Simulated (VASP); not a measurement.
Write the native input for VASP 6.6.1 that does the following.

| Item | Value |
| --- | --- |
| Task | single point |
| Functional | PBE |
| Dispersion | D3(BJ) |
| Potentials or basis | VASP PAW PBE potentials, release 64 (O, H) |
| Cutoff | 520 eV |
| k mesh | 3 × 3 × 1 |
| Occupations | gaussian, width 0.05 eV |
| Spin | no spin polarisation |
| Dipole correction | yes |
| Further INCAR settings | ALGO = Normal; EDIFF = 1e-07; NBANDS = 11 |

The structure of OH2 lies in POSCAR:

```
H2O
1.0
    6.5094894540      0.0000000000      0.0000000000
    0.0000000000      5.2564237872      0.0000000000
    0.0000000000      0.0000000000     26.7881105972
O H
1 2
Direct
    1.0015168428     -0.2600839665      0.6741998816
    0.9911482214     -0.4119637173      0.6945286225
    0.8794510315     -0.2642976760      0.6510308097
```

The input as run:

INCAR

```
SYSTEM = H2O
PREC = Accurate
ENCUT = 520
EDIFF = 1E-7
ISMEAR = 0
SIGMA = 0.05
LREAL = .FALSE.
LASPH = .TRUE.
NELM = 100
ALGO = Normal
ISIF = 2
LWAVE = .FALSE.
LCHARG = .FALSE.
LDIPOL = .TRUE.
IDIPOL = 3
DIPOL = 0.5 0.5 0.673
GGA = PE
IVDW = 12
NBANDS = 11
```

KPOINTS

```
Automatic mesh
0
G
  3 3 1
  0 0 0
```

Potentials or basis: VASP PAW PBE potentials, release 64 (O, H).

The run is started by

```bash
$ cat potpaw_PBE.64/O/POTCAR potpaw_PBE.64/H/POTCAR > POTCAR
$ mpirun -np 1 vasp_std > vasp.out
```

It gave:

```
Largest force                   : 1.646 eV/Å
Gap between the frontier levels : 5.62 eV
Dispersion energy per atom      : -0.004 eV
```

It took 100 s on 1 thread of Intel(R) Xeon(R) Platinum 8259CL CPU @ 2.50GHz (Skylake/Cascade Lake) (shared host), peak memory 0.74 GiB.
